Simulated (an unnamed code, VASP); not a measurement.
# One calculation of PbF2, two programs

File INCAR:

```
PREC     = Accurate       # precision mode
ENCUT    = 520            # plane-wave cutoff, eV
EDIFF    = 1E-7           # SCF threshold, eV
ISMEAR   = 0              # smearing method
SIGMA    = 0.01           # smearing width, eV
LREAL    = False          # projectors in reciprocal space
LASPH    = True           # aspherical terms in the spheres
NELM     = 150            # most SCF steps
ALGO     = Normal         # electronic algorithm
ISIF     = 2              # what is computed and relaxed
LWAVE    = False          # write WAVECAR
LCHARG   = False          # write CHGCAR
LNONCOLLINEAR= True           # non-collinear magnetism
MAGMOM   = 0 0 0 0 0 0 0 0 0 # initial moments
LORBIT   = 11             # projections on sites
LSORBIT  = True           # spin-orbit coupling
GGA_COMPAT= False        
LORBMOM  = True         
GGA      = PE             # functional
NBANDS   = 41             # bands
```

Contents of KPOINTS:

```
Automatic mesh
0
Gamma
  8 8 8
```

POSCAR

```
PbF2
1.0
    0.0000000000      2.9458076056      2.9458076056
    2.9458076056      0.0000000000      2.9458076056
    2.9458076056      2.9458076056      0.0000000000
Pb F
1 2
Direct
    0.0000000000      0.0000000000      0.0000000000
    0.2500000000      0.2500000000      0.2500000000
    0.7500000000      0.7500000000      0.7500000000
```

Input for the unnamed code:

```yaml
crystal:
  lattice:
    - [0.0, 2.9458076056, 2.9458076056]
    - [2.9458076056, 0.0, 2.9458076056]
    - [2.9458076056, 2.9458076056, 0.0]
  atoms:
    - { symbol: Pb, position: [0.0, 0.0, 0.0] }
    - { symbol: F, position: [0.25, 0.25, 0.25] }
    - { symbol: F, position: [0.75, 0.75, 0.75] }
kpoints:
  mp_grid: { grid: [8, 8, 8] }
  band_path:
    path:
      - [0.0, 0.0, 0.0]
      - [0.5, 0.0, 0.5]
      - [0.625, 0.25, 0.625]
      - [0.375, 0.375, 0.75]
      - [0.5, 0.5, 0.5]
      - [0.5, 0.25, 0.75]
      - [0.25, -0.5, -0.25]
      - [0.0, 0.5, 0.5]
    npoints: 1
hamiltonian:
  xc: pbe
scf:
  occupations: { method: fixed }
  n_extra_bands: 8
magnetization:
  noncollinear: true
  spin_orbit: true
output:
  forces: true
  stress: true
  eigenvalues: true
```

Alike in both runs: task single point; functional PBE; k mesh 8 × 8 × 8; non-collinear spin, spin-orbit coupling.

|  | VASP | unnamed code |
| --- | --- | --- |
| version | VASP 6.6.1 | unnamed code |
| potentials or method | VASP PAW PBE potentials, release 64 (Pb_d, F) | plane waves, PAW |
| plane-wave cutoff (eV) | 520 | 420 |
| occupations | gaussian, width 0.01 eV | fixed |
| valence electrons in the cell | 28 | 28 |

|  | VASP | unnamed code | unnamed code less VASP |
| --- | --- | --- | --- |
| pressure (GPa) | 3.9 | 4.1 | +0.19 |

Cost of the runs:

- unnamed code: 5.7 s of wall time on 2 threads (processor not recorded), started by `dft run input.yaml --threads 2 --pin off --max-ram 2211MiB --backend cpu --events-out ev --progress --plain --runs-dir out`.

Each run was timed once on a shared host, so it is rough. A time includes anything else that the run computed. The unnamed code was a development build.
